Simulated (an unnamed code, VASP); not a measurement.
**Bi in VASP and in the unnamed code**

INCAR

```
PREC     = Accurate       # precision mode
ENCUT    = 520            # plane-wave cutoff, eV
EDIFF    = 1E-6           # SCF threshold, eV
ISMEAR   = -1             # smearing method
SIGMA    = 0.1            # smearing width, eV
LREAL    = F              # projectors in reciprocal space
LASPH    = T              # aspherical terms in the spheres
NELM     = 100            # most SCF steps
ALGO     = Normal         # electronic algorithm
ISIF     = 2              # what is computed and relaxed
LWAVE    = F              # write WAVECAR
LCHARG   = F              # write CHGCAR
GGA      = PE             # functional
NBANDS   = 22             # bands
```

The input KPOINTS:

```
Automatic mesh
0
Gamma
  12 12 8
```

POSCAR

```
Bi
1.0
   -3.1676839650      3.2020104618      1.6896967896
    3.2020104618     -3.1676839650      1.6896967896
    3.1450236655      3.1450236655     -1.6268277479
Bi
2
Direct
    0.0001780374      0.9998219626      1.0000000000
    0.7498219626      0.2501780374      0.5000000000
```

Input for the unnamed code:

```yaml
crystal:
  lattice:
    - [-3.167683965, 3.2020104618, 1.6896967896]
    - [3.2020104618, -3.167683965, 1.6896967896]
    - [3.1450236655, 3.1450236655, -1.6268277479]
  atoms:
    - { symbol: Bi, position: [0.0001780374, 0.9998219626, 1.0] }
    - { symbol: Bi, position: [0.7498219626, 0.2501780374, 0.5] }
hamiltonian:
  xc: pbe
  pseudopotentials:
    kind: paw
    paw:
      Bi: "pseudopotentials/Bi.paw"
basis:
  ecutwfc: 420
  fft_grid_basis: typed
kpoints:
  mp_grid: { grid: [12, 12, 8], shift: [0, 0, 0] }
magnetization:
  spin_polarized: false
scf:
  occupations: { method: fermi_dirac, width: 0.1 }
  lower_state_search: "off"
output:
  stress: true
```

Alike in both runs: task single point; functional PBE; k mesh 12 × 12 × 8; occupations fermi-dirac, width 0.1 eV; no spin polarisation.

```csv
,VASP,unnamed code
version,VASP 6.6.1,unnamed code
potentials or method,"VASP PAW PBE potentials, release 64 (Bi_d)","plane waves (420 eV) with PAW, scalar-relativistic"
plane-wave cutoff (eV),520,420
valence electrons in the cell,30,30
```

The unnamed code gave:

- pressure (GPa): 0.1
- traceless stress, the component that is largest in VASP (GPa): 0.16

Problem. What did VASP give for the same quantities?

Solution. Pressure (GPa): 0.0; traceless stress, the component that is largest in VASP (GPa): 0.17.

Neither program's run includes spin-orbit coupling.

Time and hardware:

- unnamed code: 32 s of wall time on 1 thread of an Intel Xeon Platinum 8259CL (Skylake/Cascade Lake), started by `dft run input.yaml --threads 1 --pin off --max-ram 3584MiB --backend cpu --events-out ev --progress --plain --runs-dir out`.

Each time is that of a single run on a shared host, so it is rough. A time includes anything else that the run computed. The unnamed code was a development build.
